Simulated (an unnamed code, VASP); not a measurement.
**SiO2 in VASP and in the unnamed code**

File INCAR:

```
SYSTEM = SiO2
PREC = Accurate
ENCUT = 600
EDIFF = 1E-6
ISMEAR = 0
SIGMA = 0.05
LREAL = .False.
LASPH = .True.
NELM = 120
ALGO = Normal
ISIF = 2
LWAVE = .False.
LCHARG = .False.
GGA = PS
NBANDS = 34
GGA_COMPAT = .False.
```

File KPOINTS:

```
Automatic mesh
0
Gamma
  6 6 4
  0 0 0
```

The input POSCAR:

```
SiO2
1.0
    5.0797170108      0.0000000000      0.0000000000
   -2.5398585054      4.3991639754      0.0000000000
    0.0000000000      0.0000000000      5.5590141059
Si O
3 6
Direct
    0.5000000000      0.0000000000      0.0032791352
    0.5000000000      0.5000000000      0.3328042611
    0.0000000000      0.5000000000      0.6639166036
    0.4337879729      0.1927843386      0.1988011933
    0.1843270491      0.4261500860      0.4616832572
    0.8114137800      0.1978629122      0.8395155495
    0.5662120271      0.8072156614      0.1988011933
    0.8156729509      0.5738499140      0.4616832572
    0.1885862200      0.8021370878      0.8395155495
```

Input for the unnamed code:

```yaml
crystal:
  lattice:
    - [5.0797170108, 0.0, 0.0]
    - [-2.5398585054, 4.3991639754, 0.0]
    - [0.0, 0.0, 5.5590141059]
  atoms:
    - { symbol: Si, position: [0.5, 0.0, 0.0032791352] }
    - { symbol: Si, position: [0.5, 0.5, 0.3328042611] }
    - { symbol: Si, position: [0.0, 0.5, 0.6639166036] }
    - { symbol: O, position: [0.4337879729, 0.1927843386, 0.1988011933] }
    - { symbol: O, position: [0.1843270491, 0.426150086, 0.4616832572] }
    - { symbol: O, position: [0.81141378, 0.1978629122, 0.8395155495] }
    - { symbol: O, position: [0.5662120271, 0.8072156614, 0.1988011933] }
    - { symbol: O, position: [0.8156729509, 0.573849914, 0.4616832572] }
    - { symbol: O, position: [0.18858622, 0.8021370878, 0.8395155495] }
basis:
  ecutwfc: 420
kpoints:
  mp_grid: { grid: [6, 6, 4] }
hamiltonian:
  xc: pbesol
scf:
  occupations: { method: gaussian, width: 0.05 }
output:
  forces: true
  stress: true
  eigenvalues: true
```

Change from the starting cell: mode 10 (373.6 1/cm) frozen in, largest displacement +0.263 Å.

Alike in both runs: task single point; functional PBEsol; k mesh 6 × 6 × 4; occupations gaussian, width 0.05 eV; no spin polarisation.

|  | VASP | unnamed code |
| --- | --- | --- |
| version | VASP 6.6.1 | unnamed code |
| potentials or method | VASP PAW PBE potentials, release 64 (Si, O) | scalar-relativistic, plane waves, PAW |
| plane-wave cutoff (eV) | 600 | 420 |
| valence electrons in the cell | 48 | 48 |

```csv
,VASP,unnamed code,unnamed code less VASP
gap on the k mesh at the Fermi level (eV),4.64,4.66,+0.017
least direct gap on the mesh (eV),4.78,4.79,+0.015
pressure (GPa),-0.7,-1.0,-0.33
"traceless stress, the component that is largest in VASP (GPa)",-3.53,-3.44,+0.089
rms of the force components (eV/Å),0.890,0.885,-0.0050
```

VASP's potentials were made for PBE, not for PBEsol. Atom by atom the forces differ by 0.007 eV/Å (rms over components).

How long it took:

|  | VASP | unnamed code |
| --- | --- | --- |
| wall time | not given | 12 s |
| run on | 1 core | 2 threads |
| processor | virtual AMD Turin | Arm Neoverse V1 |
| launch command | `mpirun -np 1 vasp_std > vasp.out` | `dft run input.yaml --threads 2 --pin off --max-ram 5120MiB --backend cpu --events-out ev --progress --plain --runs-dir out` |

Each run was timed once on a host shared with other jobs, which can slow it. A time includes anything else that the run computed. The unnamed code was a development build. These times show the scale of the cost.
